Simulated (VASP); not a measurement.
# Ge (Fd-3m) in VASP: settings compared, part 2 of 2

VASP 6.6.1.

## Step 4: Single point, HSE06

This run uses another cell than the first one, of 22.19 Å³/atom.

The input, POSCAR:

```
Ge
1.0
    0.0000000000      2.8099234548      2.8099234548
    2.8099234548      0.0000000000      2.8099234548
    2.8099234548      2.8099234548      0.0000000000
Ge
2
Direct
    0.7500000000      0.7500000000      0.7500000000
    0.5000000000      0.5000000000      0.5000000000
```

The input, INCAR.step1:

```
ALGO = Normal
EDIFF = 1E-5
ENCUT = 520
GGA = PE
ISIF = 2
ISMEAR = -1
LASPH = T
LREAL = F
LWAVE = T
NBANDS = 21
NELM = 60
PREC = Accurate
SIGMA = 0.05
```

The input, INCAR.step2:

```
ALGO = Normal
EDIFF = 1E-7
ENCUT = 520
GGA = PE
HFSCREEN = 0.2079
ISIF = 2
ISMEAR = -1
ISTART = 1
LASPH = T
LCHARG = T
LELF = T
LHFCALC = T
LREAL = F
LVHAR = T
LWAVE = F
NBANDS = 21
NELM = 60
PREC = Accurate
PRECFOCK = Normal
SIGMA = 0.05
```

The input, KPOINTS:

```
k-points
0
Gamma
  4 4 4
```

Potentials or basis: VASP PAW PBE potentials, release 64 (Ge_d).

On the command line:

```sh
$ cat potpaw_PBE.64/Ge_d/POTCAR > POTCAR
$ cp INCAR.step1 INCAR
$ mpirun -np 1 vasp_std > vasp.out
$ cp INCAR.step2 INCAR
$ mpirun -np 1 vasp_std > vasp.out
```

OUTCAR:

```text
EDIFF = 1E-7
   ENCUT = 520
   GGA = PE
   HFSCREEN = 0.2079
   ISIF = 2
   ISMEAR = -1
   ISTART = 1
   LASPH = T
   LHFCALC = T
   LREAL = F
   NELM = 60
   PREC = Accurate
   PRECFOCK = Normal

 ion  position               nearest neighbor table
   1  0.750  0.750  0.750-   2 2.43   2 2.43   2 2.43   2 2.43
   2  0.500  0.500  0.500-   1 2.43   1 2.43   1 2.43   1 2.43

  LATTYP: Found a face centered cubic cell.
[... 372 lines left out ...]
     21      19.2036      0.00000

------------------------ aborting loop because EDIFF is reached ----------------------------------------

  FORCE on cell =-STRESS in cart. coord.  units (eV):
  Direction    XX          YY          ZZ          XY          YZ          ZX
  --------------------------------------------------------------------------------------
  -------------------------------------------------------------------------------------
  Total        0.7702437      0.7702437      0.7702437     -0.0000000      0.0000000     -0.0000000
  in kB       27.8115562     27.8115562     27.8115562     -0.0000000      0.0000000     -0.0000000
  external PRESSURE =      27.8115562 kB  Pullay stress =       0.0000000 kB

 VOLUME and BASIS-vectors are now :
 -----------------------------------------------------------------------------
  energy-cutoff  :      520.00
  volume of cell :       44.37
      direct lattice vectors                 reciprocal lattice vectors
     0.000000000  2.809923455  2.809923455    -0.177940790  0.177940790  0.177940790
     2.809923455  0.000000000  2.809923455     0.177940790 -0.177940790  0.177940790
     2.809923455  2.809923455  0.000000000     0.177940790  0.177940790 -0.177940790

 POSITION                                       TOTAL-FORCE (eV/Angst)
 -----------------------------------------------------------------------------------
      4.21489      4.21489      4.21489        -0.000000     -0.000000     -0.000000
      2.80992      2.80992      2.80992         0.000000      0.000000      0.000000
 -----------------------------------------------------------------------------------
    total drift:                               -0.000001      0.000001     -0.000002

  FREE ENERGIE OF THE ION-ELECTRON SYSTEM (eV)
  ---------------------------------------------------
  free  energy   TOTEN  =       -10.4448162727 eV

  energy  without entropy=      -10.4448082273  energy(sigma->0) =      -10.44481225
```

Run time: 15 min. Hardware: 1 thread of Intel Xeon Platinum 8559C (Emerald Rapids), shared host; peak memory 0.27 GiB.

What came out:

```
Free energy            : -10.4448 eV
Pressure               : 2.8 GPa
Band gap on the k mesh : 0.96 eV (least direct gap 1.18 eV)
```

Caveat: the k points lie up to 0.48 Å⁻¹ apart; the PAW data sets were made with another functional, which shifts forces and pressure a little.

## Step 5: Relaxation of cell and atoms, PBE-based screened hybrid with 25 % exact exchange

This run uses another cell than the first one, of 22.64 Å³/atom.

The input, POSCAR:

```
Ge
1.0
    0.0000000000      2.8289100000      2.8289100000
    2.8289100000      0.0000000000      2.8289100000
    2.8289100000      2.8289100000      0.0000000000
Ge
2
Direct
    0.7500000000      0.7500000000      0.7500000000
    0.5000000000      0.5000000000      0.5000000000
```

The input, INCAR.step1:

```
SYSTEM = Ge
PREC = Accurate
ENCUT = 600
EDIFF = 1E-5
ISMEAR = -1
SIGMA = 0.05
LREAL = .FALSE.
LASPH = .TRUE.
NELM = 80
ALGO = Normal
LWAVE = .TRUE.
LCHARG = .FALSE.
GGA = PE
NBANDS = 21
```

The input, INCAR.step2:

```
SYSTEM = Ge
PREC = Accurate
ENCUT = 600
EDIFF = 1E-6
ISMEAR = -1
SIGMA = 0.05
LREAL = .FALSE.
LASPH = .TRUE.
NELM = 80
ALGO = Normal
ISIF = 3
LWAVE = .FALSE.
LCHARG = .FALSE.
GGA = PE
LHFCALC = .TRUE.
AEXX = 0.25
HFSCREEN = 0.3
PRECFOCK = Normal
IBRION = 2
NSW = 60
EDIFFG = -0.01
ISTART = 1
```

The input, KPOINTS:

```
Automatic mesh
0
G
  4 4 4
  0 0 0
```

On the command line:

```sh
$ cat potpaw_PBE.64/Ge_d/POTCAR > POTCAR
$ cp INCAR.step1 INCAR
$ mpirun -np 1 vasp_std > vasp.out
$ cp INCAR.step2 INCAR
$ mpirun -np 1 vasp_std > vasp.out
```

It took 41 min on 1 thread of Intel Xeon 6975P-C (Granite Rapids), shared host; peak memory 0.28 GiB.

It converged, with:

```
Free energy                           : -10.1196 eV
Relaxed volume                        : 23.10 Å³/atom
Relaxed cell                          : a = 4.028 Å, b = 4.028 Å, c = 4.028 Å, α = 60.00°, β = 60.00°, γ = 60.00°
Space group after relaxing (to 0.1 Å) : Fd-3m (No. 227)
Energy gained by relaxing             : 2.1 meV/atom
Ionic steps                           : 5
Pressure after relaxing               : 0.1 GPa
Band gap on the k mesh                : 0.59 eV
```

The path:
```tsv
step	energy change (eV)	largest force (eV/Å)	pressure (GPa)	volume (Å³)
1	0.0000	0.0000	1.59	45.28
2	-0.0026	0.0000	-0.97	46.77
3	-0.0042	0.0000	0.13	46.18
4	-0.0042	0.0000	-0.19	46.25
5	-0.0042	0.0000	0.07	46.21
```

Final structure:
```cif
data_structure
_symmetry_space_group_name_H-M 'P 1'
_symmetry_Int_Tables_number 1
_cell_length_a 4.0278
_cell_length_b 4.0278
_cell_length_c 4.0278
_cell_angle_alpha 60.000
_cell_angle_beta 60.000
_cell_angle_gamma 60.000
_cell_volume 46.21
loop_
_atom_site_label
_atom_site_type_symbol
_atom_site_fract_x
_atom_site_fract_y
_atom_site_fract_z
_atom_site_occupancy
Ge1 Ge 0.75000 0.75000 0.75000 1
Ge2 Ge 0.50000 0.50000 0.50000 1
```

Levels at points of the mesh, in eV from the valence-band top:
| k point | band 10 | band 11 | band 12 | band 13 | band 14 | band 15 | band 16 | band 17 | band 18 |
| --- | --- | --- | --- | --- | --- | --- | --- | --- | --- |
| (0.00, 0.00, 0.00) | -27.54 | -13.73 | 0.00 | 0.00 | 0.00 | 0.59 | 3.06 | 3.06 | 3.06 |
| (0.50, 0.00, 0.00) | -27.51 | -11.46 | -8.06 | -1.46 | -1.46 | 0.65 | 4.29 | 4.29 | 7.76 |
| (0.50, 0.50, 0.00) | -27.50 | -9.49 | -9.49 | -3.22 | -3.22 | 1.18 | 1.18 | 10.41 | 10.41 |

Caveat: the k points lie up to 0.48 Å⁻¹ apart in the final cell; the PAW data sets were made with another functional, which shifts forces and pressure a little. Zero-point motion and thermal expansion aren't in these numbers.

## Step 6: Summary

```tsv
task	level	cell	cutoff (eV)	screening parameter	gap on the mesh (eV)	pressure (GPa)
single point	HSE06	a = 3.919 Å, angles 60.0°, 2 atoms	520	0.2079 1/Å	1.11	6.8
single point	HSE06	a = 3.947 Å, angles 60.0°, 2 atoms	520	0.2079 1/Å	1.03	4.7
single point	HSE06	a = 3.974 Å, angles 60.0°, 2 atoms	520	0.2079 1/Å	0.96	2.8
relaxation of cell and atoms	PBE-based screened hybrid with 25 % exact exchange	relaxed from a = 4.001 Å, angles 60.0°, 2 atoms	600	0.3 1/Å	0.59	0.1
```

Alike in all rows: potentials or basis VASP PAW PBE potentials, release 64 (Ge_d); no spin polarisation; k mesh 4 × 4 × 4; smearing fermi-dirac 0.05 eV.

Caveats: all runs use coarse meshes; the PAW data sets were made with another functional, which shifts forces and pressure a little.

Total energies depend on the potentials used, so only differences within one code and one set of settings carry meaning.
